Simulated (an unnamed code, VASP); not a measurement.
GaSb: VASP beside the unnamed code

```
Ga Sb
1.0
     0.01910    3.06735    3.04826
     3.06735    0.01910    3.04826
     3.08645    3.08645    0.00000
Ga Sb
1 1
Direct
  0.00092 0.00092 0.99908
  0.24908 0.24908 0.25092
```

Change from the starting cell: strained cell.

Alike in both runs: functional PBEsol; k mesh 10 × 10 × 10; occupations gaussian, width 0.1 eV; no spin polarisation.

The unnamed code relaxed the structure, and its values are those at the end. VASP's run is a single point on that final structure, the one shown.

|  | VASP | unnamed code |
| --- | --- | --- |
| version | VASP 6.6.1 | unnamed code |
| potentials or method | VASP PAW PBE potentials, release 64 (Ga_d, Sb) | scalar-relativistic, plane waves, PAW |
| plane-wave cutoff (eV) | 500 | 600 |
| valence electrons in the cell | 18 | 28 |

```tsv
	VASP	unnamed code	unnamed code less VASP
gap on the k mesh at the Fermi level (eV)	none	none	-
pressure (GPa)	-0.2	-0.2	-0.08
```

VASP's potentials were made for PBE, not for PBEsol, and the unnamed code warns of the same on its side. A gap of «none» marks a metal or a gap that the smearing closes. The functional is the same, so the differences come from potentials, cutoffs and numerics. VASP's potentials hold 18 valence electrons a cell and the unnamed code's 28, so a difference there can come from the potentials and not from the codes. The unnamed code's warnings: stress scf threshold loose.

Neither program's run includes spin-orbit coupling.

Cost of the runs:

|  | VASP | unnamed code |
| --- | --- | --- |
| wall time | not given | 24 s |
| run on | 1 core | 3 threads |
| processor | Intel Xeon 8259CL | Intel Xeon at 2.3 GHz |
| launch command | `mpirun -np 1 vasp_std > vasp.out` | `dft run input.yaml --threads 3 --pin off --max-ram 6144MiB --backend cpu --events-out ev --progress --plain --runs-dir out` |

Each time is that of a single run on a host shared with other jobs, which can slow it. The unnamed code's time covers its whole relaxation, of 4 steps. The unnamed code was a development build.
